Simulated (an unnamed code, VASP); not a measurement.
AlGa3N4 in VASP and in the unnamed code

INCAR

```
PREC     = Accurate       # precision mode
ENCUT    = 520            # plane-wave cutoff, eV
EDIFF    = 1E-6           # SCF threshold, eV
ISMEAR   = 0              # smearing method
SIGMA    = 0.05           # smearing width, eV
LREAL    = F              # projectors in reciprocal space
LASPH    = T              # aspherical terms in the spheres
NELM     = 100            # most SCF steps
ALGO     = Normal         # electronic algorithm
ISIF     = 2              # what is computed and relaxed
LWAVE    = F              # write WAVECAR
LCHARG   = F              # write CHGCAR
NBANDS   = 41             # bands
```

The input KPOINTS:

```
regular mesh
0
Gamma
  6 6 6
```

Contents of POSCAR:

```
AlGa3N4
1.0
    4.3054195232      0.0000000000      0.0000000000
    0.0000000000      4.3054195232      0.0000000000
    0.0000000000      0.0000000000      4.3054195232
Al Ga N
1 3 4
Direct
    0.0000000000      0.0000000000      0.0000000000
    0.5000000000      0.5000000000      0.0000000000
    0.5000000000      0.0000000000      0.5000000000
    0.0000000000      0.5000000000      0.5000000000
    0.7548078379      0.7548078379      0.2451921621
    0.7548078379      0.2451921621      0.7548078379
    0.2451921621      0.7548078379      0.7548078379
    0.2451921621      0.2451921621      0.2451921621
```

Input for the unnamed code:

```yaml
crystal:
  lattice:
    - [4.3054195232, 0.0, 0.0]
    - [0.0, 4.3054195232, 0.0]
    - [0.0, 0.0, 4.3054195232]
  atoms:
    - { symbol: Al, position: [0.0, 0.0, 0.0] }
    - { symbol: Ga, position: [0.5, 0.5, 0.0] }
    - { symbol: Ga, position: [0.5, 0.0, 0.5] }
    - { symbol: Ga, position: [0.0, 0.5, 0.5] }
    - { symbol: "N", position: [0.7548078379, 0.7548078379, 0.2451921621] }
    - { symbol: "N", position: [0.7548078379, 0.2451921621, 0.7548078379] }
    - { symbol: "N", position: [0.2451921621, 0.7548078379, 0.7548078379] }
    - { symbol: "N", position: [0.2451921621, 0.2451921621, 0.2451921621] }
basis:
  ecutwfc: 520.0
kpoints:
  mp_grid: { grid: [6, 6, 6] }
hamiltonian:
  xc: lda
  pseudopotentials: { kind: paw, paw: { folder: soft_1 } }
scf:
  occupations: { method: gaussian, width: 0.05 }
output:
  forces: true
  stress: true
  eigenvalues: true
```

Alike in both runs: task single point; functional LDA; k mesh 6 × 6 × 6; occupations gaussian, width 0.05 eV; no spin polarisation.

|  | VASP | unnamed code |
| --- | --- | --- |
| version | VASP 6.6.1 | unnamed code |
| potentials or method | VASP PAW LDA potentials, release 64 (Al, Ga_d, N), cutoff 520 eV | scalar-relativistic, plane waves, PAW |
| valence electrons in the cell | 62 | 62 |

The unnamed code gave:

| Item | Value |
| --- | --- |
| gap on the k mesh at the Fermi level (eV) | 3.16 |
| least direct gap on the mesh (eV) | 3.16 |
| pressure (GPa) | 20.3 |
| rms of the force components (eV/Å) | 0.017 |

Q: What did VASP give for the same quantities?

A: gap on the k mesh at the Fermi level (eV): 3.17; least direct gap on the mesh (eV): 3.17; pressure (GPa): 21.8; rms of the force components (eV/Å): 0.030.

LDA's correlation is that of Perdew and Zunger in VASP and of Perdew and Wang (1992) in the unnamed code. Atom by atom the forces differ by 0.013 eV/Å (rms over components).

Cost of the runs:

- unnamed code: 4.1 s of wall time on 2 threads of an Arm Neoverse V2, started by `dft run input.yaml --threads 2 --pin off --max-ram 4096MiB --backend cpu --events-out ev --progress --plain --runs-dir out`.

Each time is that of a single run on a host shared with other jobs, which can slow it. A run may also have computed things that aren't shown. The unnamed code was a development build. These times show the scale of the cost.
